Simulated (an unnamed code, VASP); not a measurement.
# One calculation of Si3As2, two programs

```
CELL_PARAMETERS angstrom
4.14391 0.00000 0.00000
0.00000 4.40580 0.00000
0.00000 0.00000 5.21910
ATOMIC_POSITIONS crystal
Si 0.00000 0.29711 0.50000
Si 0.00000 0.70289 0.50000
Si 0.50000 0.50000 0.50000
As 0.00000 0.00000 0.81714
As 0.00000 0.00000 0.18286
```

Alike in both runs: task single point; functional PBE; k mesh 4 × 4 × 4; occupations gaussian, width 0.1 eV; no spin polarisation.

```csv
,VASP,unnamed code
version,VASP 6.6.1,unnamed code
potentials or method,"VASP PAW PBE potentials, release 64 (Si, As)","scalar-relativistic, plane waves, PAW"
plane-wave cutoff (eV),520,420
valence electrons in the cell,22,42
```

```csv
,VASP,unnamed code,unnamed code less VASP
gap on the k mesh at the Fermi level (eV),none,none,-
rms of the force components (eV/Å),4.105,4.104,-0.0012
```

Atom by atom the forces differ by 0.110 eV/Å (rms over components). A gap of «none» marks a metal or a gap that the smearing closes. VASP's potentials hold 22 valence electrons a cell and the unnamed code's 42, so a difference there can come from the potentials and not from the codes.

The k mesh is coarse, so the values compare programs but aren't converged.

How long it took:

- unnamed code: 6.9 s of wall time on 1 thread of an Intel Xeon at 2.7 GHz, started by `dft run input.yaml --threads 1 --pin off --max-ram 2560MiB --backend cpu --events-out ev --progress --plain --runs-dir out`.

Each run was timed once on a host shared with other jobs, which can slow it. A run may also have computed things that aren't shown. The unnamed code was a development build. These times show the scale of the cost.
